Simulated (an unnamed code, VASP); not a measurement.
**One calculation of LiH2, two programs**

Contents of INCAR:

```
PREC = Accurate
ENCUT = 600
EDIFF = 1E-6
ISMEAR = 0
SIGMA = 0.1
LREAL = False
LASPH = True
NELM = 60
ALGO = Normal
ISIF = 3
LWAVE = False
LCHARG = False
GGA = PE
IBRION = 2
NSW = 90
EDIFFG = -0.04
```

File KPOINTS:

```
regular mesh
0
Gamma
  4 4 4
```

File POSCAR:

```
LiH2
1.0
    4.9152997400      0.0000000000      0.0000000000
    0.0000000000      4.9152997400      0.0000000000
    0.0000000000      0.0000000000      4.7688803000
Li H
4 8
Direct
    0.7252988100      0.7252988100      0.0000000000
    0.2747011900      0.7252988100      0.5000000000
    0.7252988100      0.2747011900      0.5000000000
    0.2747011900      0.2747011900      0.0000000000
    0.5000000000      0.5000000000      0.7500000000
    0.0000000000      0.5000000000      0.2500000000
    0.5000000000      0.0000000000      0.2500000000
    0.0000000000      0.0000000000      0.7500000000
    0.0000000000      0.0000000000      0.2500000000
    0.5000000000      0.0000000000      0.7500000000
    0.0000000000      0.5000000000      0.7500000000
    0.5000000000      0.5000000000      0.2500000000
```

Input for the unnamed code:

```yaml
crystal:
  lattice:
    - [4.91529974, 0.0, 0.0]
    - [0.0, 4.91529974, 0.0]
    - [0.0, 0.0, 4.7688803]
  atoms:
    - { symbol: Li, position: [0.72529881, 0.72529881, 0.0] }
    - { symbol: Li, position: [0.27470119, 0.72529881, 0.5] }
    - { symbol: Li, position: [0.72529881, 0.27470119, 0.5] }
    - { symbol: Li, position: [0.27470119, 0.27470119, 0.0] }
    - { symbol: H, position: [0.5, 0.5, 0.75] }
    - { symbol: H, position: [0.0, 0.5, 0.25] }
    - { symbol: H, position: [0.5, 0.0, 0.25] }
    - { symbol: H, position: [0.0, 0.0, 0.75] }
    - { symbol: H, position: [0.0, 0.0, 0.25] }
    - { symbol: H, position: [0.5, 0.0, 0.75] }
    - { symbol: H, position: [0.0, 0.5, 0.75] }
    - { symbol: H, position: [0.5, 0.5, 0.25] }
basis:
  ecutwfc: 420
kpoints:
  mp_grid: { grid: [4, 4, 4] }
hamiltonian:
  xc: pbe
scf:
  occupations: { method: gaussian, width: 0.1 }
  lower_state_search: "off"
output:
  forces: true
  stress: true
  eigenvalues: true
relax:
  adjacent_minimum: "off"
  f_tol: 0.04
  max_steps: 70
  cell: { stress_tol: 0.4 }
```

Alike in both runs: task relaxation of cell and atoms; functional PBE; k mesh 4 × 4 × 4; occupations gaussian, width 0.1 eV; no spin polarisation.

```csv
,VASP,unnamed code
version,VASP 6.6.1,unnamed code
potentials or method,"VASP PAW PBE potentials, release 64 (Li_sv, H), cutoff 600 eV","scalar-relativistic, plane waves, PAW"
valence electrons in the cell,20,20
```

The unnamed code gave:

* gap on the k mesh at the Fermi level, each at its own relaxed structure (eV): none
* relaxed volume (Å³/atom): 6.80
* relaxed cell length with the largest relative difference (Å): 4.457

Question: Which values does VASP return?

Answer: gap on the k mesh at the Fermi level, each at its own relaxed structure (eV): none; relaxed volume (Å³/atom): 6.71; relaxed cell length with the largest relative difference (Å): 4.401.

A gap of «none» marks a metal or a gap that the smearing closes.

Noted on VASP's run: the cutoff is short for stress, so the pressure is rough; the volume moved by over 15 %.

How long it took:

|  | unnamed code | VASP |
| --- | --- | --- |
| wall time | 9.8 s | not given |
| run on | 1 thread | 1 core |
| processor | Intel Xeon Platinum 8488C (Sapphire Rapids) | AMD EPYC 7R43 (Zen 3) |
| launch command | `dft run input.yaml --threads 1 --pin off --max-ram 2048MiB --backend cpu --events-out ev --progress --plain --runs-dir out` | `mpirun -np 1 vasp_std > vasp.out` |

Each time is that of a single run on a host shared with other jobs, which can slow it. The unnamed code's time covers its whole relaxation, of 6 steps. The unnamed code was a development build.
